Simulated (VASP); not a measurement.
## Mo8Se15 (a cell with a defect): single point with PBE

The system is Mo8Se15 (a cell with a defect).

```xyz
23
Lattice="3.2952 5.7074 0.0000 -3.2952 5.7074 0.0000 0.0000 0.0000 12.9281" Properties=species:S:1:pos:R:3 pbc="T T T"
Se    0.1753    1.7642    8.0873
Se   -0.1804    3.9104    1.4839
Se    0.1749    1.8125   11.3951
Se   -0.1788    3.9095    4.8193
Se   -1.5050    4.6742    8.0847
Se   -1.8297    6.7606    1.4864
Se   -1.4694    4.6537   11.3956
Se   -1.8362    6.7677    4.8183
Se    1.8554    4.6741    8.0873
Se    1.8133    4.6502   11.3951
Se    1.4584    6.7692    4.8137
Se    0.1775    7.5078    8.0626
Se   -0.1781    9.6211    1.4864
Se    1.4439    6.7776   14.3826
Se   -0.1875    9.6232    4.8183
Mo   -0.1897    2.0072    3.1437
Mo    0.1724    3.7058    9.7337
Mo   -1.8278    4.8616    3.1544
Mo   -1.4282    6.5837    9.7365
Mo    1.4632    4.8701    3.1437
Mo    1.7799    6.5826    9.7383
Mo   -0.1870    7.7192    3.1501
Mo    0.1750    9.3605    9.7365
```

```yaml
Program: VASP 6.6.1
Task: single point
Functional: PBE
Potentials_or_basis: VASP PAW PBE potentials, release 64 (Se, Mo_sv)
Cutoff: 520 eV
k_mesh: 3 × 3 × 1
Occupations: gaussian, width 0.1 eV
Spin: no spin polarisation
```

| Item | Value |
| --- | --- |
| Pressure | 1.5 GPa |
| Largest force | 0.161 eV/Å |
| Band gap on the k mesh | 0.27 eV |

Forces on the atoms (eV/Å):
```
Se  -0.031  0.021 -0.072
Se   0.028 -0.017 -0.026
Se  -0.047  0.011  0.014
Se   0.034 -0.019  0.044
Se  -0.041  0.024 -0.055
Se   0.023 -0.002 -0.026
Se  -0.043  0.024  0.017
Se   0.036 -0.013  0.063
Se  -0.034  0.015 -0.073
Se  -0.034  0.035  0.014
Se   0.040 -0.019  0.077
Se  -0.036  0.020 -0.080
Se   0.013 -0.022 -0.025
Se   0.090 -0.053  0.123
Se   0.029 -0.022  0.061
Mo   0.007 -0.034 -0.004
Mo  -0.039  0.022 -0.029
Mo   0.028 -0.017  0.008
Mo  -0.023  0.024 -0.013
Mo   0.033  0.011 -0.005
Mo  -0.040  0.023 -0.018
Mo   0.038 -0.022  0.019
Mo  -0.032  0.007 -0.013
```

Stress tensor (GPa, compression positive):
```
 0.42 -0.09  0.05
-0.09  0.31 -0.03
 0.05 -0.03  3.71
```

Levels at points of the mesh, in eV from the valence-band top:
| k point | band 97 | band 98 | band 99 | band 100 | band 101 | band 102 | band 103 | band 104 | band 105 | band 106 |
| --- | --- | --- | --- | --- | --- | --- | --- | --- | --- | --- |
| (0.00, 0.00, 0.00) | -0.94 | -0.89 | -0.83 | -0.08 | 0.00 | 0.89 | 0.89 | 1.52 | 1.52 | 1.53 |

Wall time 14 min on 1 thread of Intel(R) Xeon(R) Platinum 8259CL CPU @ 2.50GHz (Skylake/Cascade Lake) (shared host), peak memory 0.6 GiB.

Caveat: the k points lie up to 0.49 Å⁻¹ apart.
